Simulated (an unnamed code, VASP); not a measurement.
# LiBe3H6: VASP beside the unnamed code

```xyz
20
Lattice="4.1023 0.0000 0.0000 0.0000 4.1023 0.0000 0.0000 0.0000 6.5644" Properties=species:S:1:pos:R:3 pbc="T T T"
Li    0.0000    2.0512    3.2822
Li    2.0512    0.0000    0.0000
Be    0.0000    0.0000    1.6411
Be    0.0000    0.0000    4.9233
Be    2.6939    0.9715    3.2822
Be    1.4084    3.1308    3.2822
Be    3.1308    2.6939    0.0000
Be    0.9715    1.4084    0.0000
H     3.3981    0.4857    2.4617
H     0.7042    3.6166    2.4617
H     3.6166    3.3981    0.8206
H     0.4857    0.7042    0.8206
H     3.3981    0.4857    4.1028
H     0.7042    3.6166    4.1028
H     3.6166    3.3981    5.7439
H     0.4857    0.7042    5.7439
H     2.0512    0.0000    3.2822
H     2.0512    2.0512    3.2822
H     2.0512    2.0512    0.0000
H     0.0000    2.0512    0.0000
```

Alike in both runs: task relaxation of cell and atoms; functional PBE; k mesh 4 × 4 × 4; occupations gaussian, width 0.1 eV; no spin polarisation.

```csv
,VASP,unnamed code
version,VASP 6.6.1,unnamed code
potentials or method,"VASP PAW PBE potentials, release 64 (Li_sv, Be, H)","scalar-relativistic, plane waves, PAW"
plane-wave cutoff (eV),600,420
valence electrons in the cell,30,30
```

```csv
,VASP,unnamed code,unnamed code less VASP
"gap on the k mesh at the Fermi level, each at its own relaxed structure (eV)",none,none,-
relaxed volume (Å³/atom),7.00,7.04,+0.042
relaxed length of the cell vector where the two differ most in proportion (Å),5.534,5.486,-0.0482
```

A gap of «none» marks a metal or a gap that the smearing closes.

The k mesh is coarse, so the values compare programs but aren't converged. Noted on VASP's run: the cutoff is under 1.25 times that of the potentials, so the pressure is a little rough; the volume moved by over 15 %.

Run times:

- unnamed code: 101 s of wall time on 1 thread of an Arm Neoverse V1, started by `dft run input.yaml --threads 1 --pin off --max-ram 2560MiB --backend cpu --events-out ev --progress --plain --runs-dir out`.

Each time is that of a single run on a host shared with other jobs, which can slow it. The unnamed code's time covers its whole relaxation, of 18 steps. The unnamed code was a development build. These times show the scale of the cost.
